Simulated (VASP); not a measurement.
# Tl4Si (R-3m) in VASP: single point with PBE

Aim: the single point of Tl4Si with PBE.

Program: VASP 6.6.1. These are calculated values, not measurements. Logs are shortened: lines on timing, memory, paths and dates and some standing lists are left out, and cuts for length are marked.

### Step 1. The cell of the first run

The structure is trigonal, space group R-3m (No. 166). The conventional cell has a = 6.440 Å, b = 6.440 Å, c = 16.905 Å, α = 90.00°, β = 90.00°, γ = 120.00°. Tl (site symmetry -3m) has 6 Tl at 3.38 Å within 4.4 Å. Within 4.2 Å of Tl (site symmetry 2/m) lie 2 Si at 3.22 Å and 6 Tl at 3.22 to 3.38 Å. Si (site symmetry -3m) has 6 Tl at 3.22 Å within 4.2 Å.

The cell was generated, and may not be a known phase.

### Step 2. Single point, PBE

Input file INCAR:

```
ALGO = Normal
EDIFF = 1E-6
ENCUT = 500
GGA = PE
GGA_COMPAT = False
ISIF = 2
ISMEAR = 0
LASPH = True
LCHARG = False
LREAL = False
LWAVE = False
NBANDS = 36
NELM = 120
PREC = Accurate
SIGMA = 0.2
```

Input file KPOINTS:

```
k-points
0
Gamma
  3 3 3
```

Input file POSCAR:

```
Tl4Si
1.0
    3.2199108700      1.8590164076      5.6351265246
   -3.2199108700      1.8590164076      5.6351265246
    0.0000000000     -3.7180328152      5.6351265246
Tl Si
4 1
Direct
    0.0000000000      0.0000000000      0.0000000000
    0.0000000000      0.0000000000      0.5000000000
    0.5000000000      0.0000000000      0.0000000000
    0.0000000000      0.5000000000      0.0000000000
    0.5000000000      0.5000000000      0.5000000000
```

Potentials or basis: VASP PAW PBE potentials, release 64 (Tl_d, Si).

Run with:

```
$ cat potpaw_PBE.64/Tl_d/POTCAR potpaw_PBE.64/Si/POTCAR > POTCAR
$ mpirun -np 1 vasp_std > vasp.out
```

OUTCAR:

```text
EDIFF = 1E-6
   ENCUT = 500
   GGA = PE
   ISIF = 2
   ISMEAR = 0
   LASPH = True
   LREAL = False
   NELM = 120
   PREC = Accurate

 ion  position               nearest neighbor table
   1  0.000  0.000  0.000-   3 3.38   4 3.38   4 3.38   3 3.38   2 3.38   2 3.38
   2  0.000  0.000  0.500-   5 3.22   5 3.22   4 3.22   3 3.22   3 3.22   4 3.22   1 3.38   1 3.38

   3  0.500  0.000  0.000-   4 3.22   4 3.22   2 3.22   5 3.22   2 3.22   5 3.22   1 3.38   1 3.38

   4  0.000  0.500  0.000-   3 3.22   3 3.22   2 3.22   2 3.22   5 3.22   5 3.22   1 3.38   1 3.38

   5  0.500  0.500  0.500-   2 3.22   2 3.22   3 3.22   3 3.22   4 3.22   4 3.22

  LATTYP: Found a trigonal (rhomboedric) cell.
 ALAT       =     6.7511790794
 COS(alpha) =     0.5450554781

  Lattice vectors:

 A1 = (   3.2199108700,   1.8590164076,   5.6351265246)
 A2 = (  -3.2199108700,   1.8590164076,   5.6351265246)
 A3 = (   0.0000000000,  -3.7180328152,   5.6351265246)

Analysis of symmetry for initial positions (statically):
=====================================================================
 Subroutine PRICEL returns:
 Original cell was already a primitive cell.

 Routine SETGRP: Setting up the symmetry group for a
 trigonal (rhombohedral) supercell.

 Subroutine GETGRP returns: Found 12 space group operations
 (whereof 12 operations were pure point group operations)
 out of a pool of 12 trial point group operations.

The static configuration has the point symmetry D_3d.

Analysis of symmetry for dynamics (positions and initial velocities):
=====================================================================
 Subroutine PRICEL returns:
 Original cell was already a primitive cell.

 Routine SETGRP: Setting up the symmetry group for a
 trigonal (rhombohedral) supercell.

 Subroutine GETGRP returns: Found 12 space group operations
 (whereof 12 operations were pure point group operations)
 out of a pool of 12 trial point group operations.

The dynamic configuration has the point symmetry D_3d.

 Subroutine INISYM returns: Found 12 space group operations
 (whereof 12 operations are pure point group operations),
 and found     1 'primitive' translations

----------------------------------------------------------------------------------------

                                     Primitive cell
[... 77 lines left out ...]
   NELM   =    120;   NELMIN=  2; NELMDL= -5     # of ELM steps
   EDIFF  = 0.1E-05   stopping-criterion for ELM
   LREAL  =      F    real-space projection
   EDIFFG = 0.1E-04   stopping-criterion for IOM
   NSW    =      0    number of steps for IOM
   IBRION =     -1    ionic relax: 0-MD 1-quasi-New 2-CG
   NFREE  =      0    steps in history (QN), initial steepest desc. (CG)
   ISIF   =      2    stress and relaxation
   ISYM   =      2    0-nonsym 1-usesym 2-fastsym
   POTIM  = 0.5000    time-step for ionic-motion
   TEBEG  =    0.0;   TEEND  =   0.0 temperature during run
   PSTRESS=    0.0 pullay stress
   NELECT =      56.0000    total number of electrons
   NUPDOWN=      -1.0000    fix difference up-down
   EMIN   =  10.00;   EMAX   =-10.00  energy-range for DOS
   EFERMI =   0.00;   METHOD = LEGACY
   ISMEAR =     0;   SIGMA  =   0.20  broadening in eV -4-tet -1-fermi 0-gaus
   EFERMI_NEDOS =   21; number of points for ismear=-14 and -15
   IALGO  =     38    algorithm
   IMIX   =      4    mixing-type and parameters
     AMIX     =   0.40;   BMIX     =  1.00
     AMIX_MAG =   1.60;   BMIX_MAG =  1.00
  volume/ion in A,a.u.               =      40.48       273.15
  Fermi-wavevector in a.u.,A,eV,Ry     =   1.066785  2.015931 15.483837  1.138030
  Thomas-Fermi vector in A             =   2.202380
   LORBIT       =      0    0 simple, 1 ext, 2 COOP (PROOUT), +10 PAW based schemes
   GGA     = PE    functional components
   LHFCALC =     F    Hartree Fock is set to
   AEXX    =    0.0000 exact exchange contribution
   IVDW    =     0    specifies the selected vdW correction
   LEPSILON=     F    determine dielectric tensor
   LRPA    =     F    only Hartree local field effects (RPA)
 non-spin polarized calculation
 Gauss-broadening in eV      SIGMA  =   0.20
  energy-cutoff  :      500.00
  volume of cell :      202.39
 maximum number of plane-waves:      5142
 NGX is ok and might be reduce to    50
   NGX = 25   NGY = 25   NGZ = 25

 number of electron      55.9999990 magnetization

 Free energy of the ion-electron system (eV)
  ---------------------------------------------------
  ext. energy  EPLUGINS =         0.00000000
  ---------------------------------------------------
  free energy    TOTEN  =       -11.38494207 eV

  energy without entropy =      -11.33827772  energy(sigma->0) =      -11.36160989

 E-fermi :   3.0731     XC(G=0):  -7.9260

 val. band max:        3.0596611326   @ k =  -0.3333   0.3333   0.0000
 cond. band min:       3.3000668758   @ k =   0.3333   0.0000   0.0000
 fundamental gap:      0.2404057431
 Fermi energy:         3.0731365080

 k-point     1 :       0.0000    0.0000    0.0000
  band No.  band energies     occupation
      1      -9.1179      2.00000
      2      -8.9790      2.00000
      3      -8.9790      2.00000
      4      -8.8686      2.00000
      5      -8.8686      2.00000
      6      -8.8224      2.00000
[... 223 lines left out ...]
     35       6.9724      0.00000
     36       7.4874      0.00000

------------------------ aborting loop because EDIFF is reached ----------------------------------------

  FORCE on cell =-STRESS in cart. coord.  units (eV):
  Direction    XX          YY          ZZ          XY          YZ          ZX
  --------------------------------------------------------------------------------------
  -------------------------------------------------------------------------------------
  Total        0.1336190      0.1336190     -0.0373306      0.0000000      0.0000000      0.0000000
  in kB        1.0577836      1.0577836     -0.2955246      0.0000000      0.0000000      0.0000000
  external PRESSURE =       0.6066809 kB  Pullay stress =       0.0000000 kB

 VOLUME and BASIS-vectors are now :
 -----------------------------------------------------------------------------
  energy-cutoff  :      500.00
  volume of cell :      202.39
      direct lattice vectors                 reciprocal lattice vectors
     3.219910870  1.859016408  5.635126525     0.155283801  0.089653145  0.059152768
    -3.219910870  1.859016408  5.635126525    -0.155283801  0.089653145  0.059152768
     0.000000000 -3.718032815  5.635126525     0.000000000 -0.179306289  0.059152768

 POSITION                                       TOTAL-FORCE (eV/Angst)
 -----------------------------------------------------------------------------------
      0.00000      0.00000      0.00000         0.000000     -0.000000      0.000000
      0.00000     -1.85902      2.81756        -0.000000     -0.000000      0.000000
      1.60996      0.92951      2.81756         0.000000      0.000000      0.000000
     -1.60996      0.92951      2.81756        -0.000000     -0.000000     -0.000000
      0.00000      0.00000      8.45269         0.000000      0.000000      0.000000
 -----------------------------------------------------------------------------------
    total drift:                               -0.000000      0.000000     -0.000000

  FREE ENERGIE OF THE ION-ELECTRON SYSTEM (eV)
  ---------------------------------------------------
  free  energy   TOTEN  =       -11.3849420741 eV

  energy  without entropy=      -11.3382777152  energy(sigma->0) =      -11.36160989
```

stdout:

```text
POSCAR found type information on POSCAR TlSi
 POSCAR found :  2 types and       5 ions
 scaLAPACK will be used
 LDA part: xc-table for (Slater+PW92), standard interpolation
 POSCAR, INCAR and KPOINTS ok, starting setup
 FFT: planning ... GRIDC
 FFT: planning ... GRID_SOFT
 FFT: planning ... GRID
 WAVECAR not read
 entering main loop
```

Wall time 65 s (1 thread of Intel Xeon 8481C, shared host); peak memory 0.34 GiB.

What came out:

```
Free energy            : -11.3849 eV
Pressure               : 0.1 GPa
Band gap on the k mesh : zero (bands 28 and 29 overlap by 1.15 eV)
```

Stress tensor (GPa, compression positive):
```
 0.11  0.00  0.00
 0.00  0.11  0.00
 0.00  0.00 -0.03
```

Caveat: the k points lie up to 0.40 Å⁻¹ apart, too coarse for converged energies and pressures of a metal; spin-orbit coupling is left out, which moves the levels of the heavy elements.

The gap in the log of VASP goes by the Fermi energy; the results here count the filled bands.